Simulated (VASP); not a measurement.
# Pt (Cmcm) in VASP: a series of runs, part 2 of 2

VASP 6.6.1. Earlier steps stand in the parts before.

## (3) Single point, PBEsol (strain -0.0100 x Voigt [1, -1, 0, 0, 0, 0])

INCAR

```
PREC     = Accurate       # precision mode
ENCUT    = 520            # plane-wave cutoff, eV
EDIFF    = 1E-6           # SCF threshold, eV
ISMEAR   = 0              # smearing method
SIGMA    = 0.15           # smearing width, eV
LREAL    = False          # projectors in reciprocal space
LASPH    = True           # aspherical terms in the spheres
NELM     = 100            # most SCF steps
ALGO     = Fast           # electronic algorithm
ISIF     = 2              # what is computed and relaxed
LWAVE    = False          # write WAVECAR
LCHARG   = True           # write CHGCAR
GGA      = PS             # functional
LELF     = True           # ELF
LVHAR    = True         
NBANDS   = 17             # bands
```

KPOINTS

```
regular mesh
0
Gamma
  18 18 10
```

POSCAR

```
Pt
1.0
    2.7330589596      0.0000000000      0.0000000000
   -1.3665294798      2.4147146202      0.0000000000
    0.0000000000      0.0000000000      4.7921340000
Pt
2
Direct
    0.6666666667      0.3333333333      0.7500000000
    0.3333333333      0.6666666667      0.2500000000
```

Potentials or basis: VASP PAW PBE potentials, release 64 (Pt).

The run is started by

```bash
cat potpaw_PBE.64/Pt/POTCAR > POTCAR
mpirun -np 1 vasp_std > vasp.out
```

OUTCAR:

```text
PREC = Accurate
   ENCUT = 520
   EDIFF = 1E-6
   ISMEAR = 0
   LREAL = False
   LASPH = True
   NELM = 100
   ISIF = 2
   GGA = PS

 ion  position               nearest neighbor table
   1  0.667  0.333  0.750-   2 2.87   2 2.87   2 2.87   2 2.87   2 2.89   2 2.89
   2  0.333  0.667  0.250-   1 2.87   1 2.87   1 2.87   1 2.87   1 2.89   1 2.89

  LATTYP: Found a base centered orthorhombic cell.
 ALAT       =     2.7330589596
 B/A-ratio  =     1.7670417330
 C/A-ratio  =     1.7533957631

  Lattice vectors:

 A1 = (   1.3665294798,  -2.4147146202,   0.0000000000)
 A2 = (   1.3665294798,   2.4147146202,   0.0000000000)
 A3 = (   0.0000000000,   0.0000000000,   4.7921340000)

Analysis of symmetry for initial positions (statically):
=====================================================================
 Subroutine PRICEL returns:
 Original cell was already a primitive cell.

 Routine SETGRP: Setting up the symmetry group for a
 base centered orthorhombic supercell.

 Subroutine GETGRP returns: Found  8 space group operations
 (whereof  4 operations were pure point group operations)
 out of a pool of  8 trial point group operations.
[... 160 lines left out ...]
  ext. energy  EPLUGINS =         0.00000000
  ---------------------------------------------------
  free energy    TOTEN  =       -13.76629552 eV

  energy without entropy =      -13.72316577  energy(sigma->0) =      -13.74473065

 E-fermi :  10.1793     XC(G=0): -13.3439

 val. band max:       10.1792092383   @ k =   0.3889   0.0556   0.0000
 cond. band min:      10.1805098234   @ k =   0.4444   0.2778   0.5000
 fundamental gap:      0.0013005851
 Fermi energy:        10.1792745521

 k-point     1 :       0.0000    0.0000    0.0000
  band No.  band energies     occupation
      1       0.4309      2.00000
      2       3.0977      2.00000
      3       6.2376      2.00000
      4       6.5866      2.00000
      5       6.9371      2.00000
      6       6.9638      2.00000
[... 457 lines left out ...]
      4       5.9878      2.00000
      5       6.4206      2.00000
      6       7.3036      2.00000
[... 9 lines left out ...]
     16      26.3107      0.00000
     17      28.4648      0.00000

 [... further k-points ...]
[... 5 lines left out ...]
  --------------------------------------------------------------------------------------
  -------------------------------------------------------------------------------------
  Total       -1.7277632     -2.5982176     -2.2311634      0.0000000      0.0000000      0.0000000
  in kB      -87.5288134   -131.6262004   -113.0311621      0.0000000      0.0000000      0.0000000
  external PRESSURE =    -110.7287253 kB  Pullay stress =       0.0000000 kB

 VOLUME and BASIS-vectors are now :
 -----------------------------------------------------------------------------
  energy-cutoff  :      520.00
  volume of cell :       31.63
      direct lattice vectors                 reciprocal lattice vectors
     2.733058960  0.000000000  0.000000000     0.365890387  0.207063806  0.000000000
    -1.366529480  2.414714620  0.000000000     0.000000000  0.414127612  0.000000000
     0.000000000  0.000000000  4.792134000     0.000000000  0.000000000  0.208675300

 POSITION                                       TOTAL-FORCE (eV/Angst)
 -----------------------------------------------------------------------------------
      1.36653      0.80490      3.59410         0.000000     -0.004058      0.000000
     -0.00000      1.60981      1.19803        -0.000000      0.004058     -0.000000
 -----------------------------------------------------------------------------------
    total drift:                               -0.000000      0.000000     -0.000000

  FREE ENERGIE OF THE ION-ELECTRON SYSTEM (eV)
  ---------------------------------------------------
  free  energy   TOTEN  =       -13.7662955171 eV

  energy  without entropy=      -13.7231657749  energy(sigma->0) =      -13.74473065
```

OSZICAR:

```text
N       E                     dE             d eps       ncg     rms          rms(c)
DAV:   1     0.997926683580E+02    0.99793E+02   -0.10446E+04 18572   0.113E+03
DAV:   2    -0.128012634356E+02   -0.11259E+03   -0.10695E+03 20127   0.244E+02
DAV:   3    -0.146772634060E+02   -0.18760E+01   -0.18509E+01 22662   0.312E+01
DAV:   4    -0.146868754587E+02   -0.96121E-02   -0.96103E-02 22248   0.233E+00
DAV:   5    -0.146869704103E+02   -0.94952E-04   -0.94950E-04 22772   0.242E-01    0.166E+01
RMM:   6    -0.138482096151E+02    0.83876E+00   -0.12545E+00 18596   0.828E+00    0.850E+00
RMM:   7    -0.137749943952E+02    0.73215E-01   -0.25408E-01 19189   0.373E+00    0.307E+00
RMM:   8    -0.137675817673E+02    0.74126E-02   -0.41544E-02 19243   0.156E+00    0.114E+00
RMM:   9    -0.137662568485E+02    0.13249E-02   -0.36670E-03 20534   0.451E-01    0.895E-02
RMM:  10    -0.137662957958E+02   -0.38947E-04   -0.40582E-04 20774   0.131E-01    0.829E-02
RMM:  11    -0.137662936355E+02    0.21603E-05   -0.44429E-05 20824   0.483E-02    0.355E-02
RMM:  12    -0.137662951845E+02   -0.15490E-05   -0.10261E-05 19664   0.196E-02    0.304E-03
RMM:  13    -0.137662955171E+02   -0.33258E-06   -0.20391E-06 14850   0.897E-03
   1 F= -.13766296E+02 E0= -.13744731E+02  d E =-.431297E-01
```

stdout:

```text
POSCAR found type information on POSCAR Pt
 POSCAR found :  1 types and       2 ions
 scaLAPACK will be used
 -----------------------------------------------------------------------------
|                                                                             |
|                                                                             |
|     You enforced a specific xc type in the INCAR file but a different       |
|     I HOPE YOU KNOW WHAT YOU ARE DOING!                                     |
|                                                                             |
 -----------------------------------------------------------------------------

 LDA part: xc-table for (Slater+PW92), standard interpolation
 POSCAR, INCAR and KPOINTS ok, starting setup
 FFT: planning ... GRIDC
 FFT: planning ... GRID_SOFT
 FFT: planning ... GRID
 WAVECAR not read
 entering main loop
```

It took 92 s on 1 thread of Intel Xeon 6975P-C (Granite Rapids), shared host; peak memory 0.35 GiB.

What came out:

- Free energy: -13.7663 eV
- Pressure: -11.1 GPa
- Largest force: 0.004 eV/Å
- Band gap on the k mesh: zero (bands 10 and 11 overlap by 1.26 eV)

Forces on the atoms (eV/Å):
```
Pt   0.000 -0.004  0.000
Pt   0.000  0.004  0.000
```

Stress tensor (GPa, compression positive):
```
 -8.75   0.00   0.00
  0.00 -13.16   0.00
  0.00   0.00 -11.30
```

Caveat: the cell differs from its parent crystal (strain -0.0100 x Voigt [1, -1, 0, 0, 0, 0]); the cell stands under tension; the PAW data sets were made with another functional, which shifts forces and pressure a little; spin-orbit coupling is left out, which moves the levels of the heavy elements.
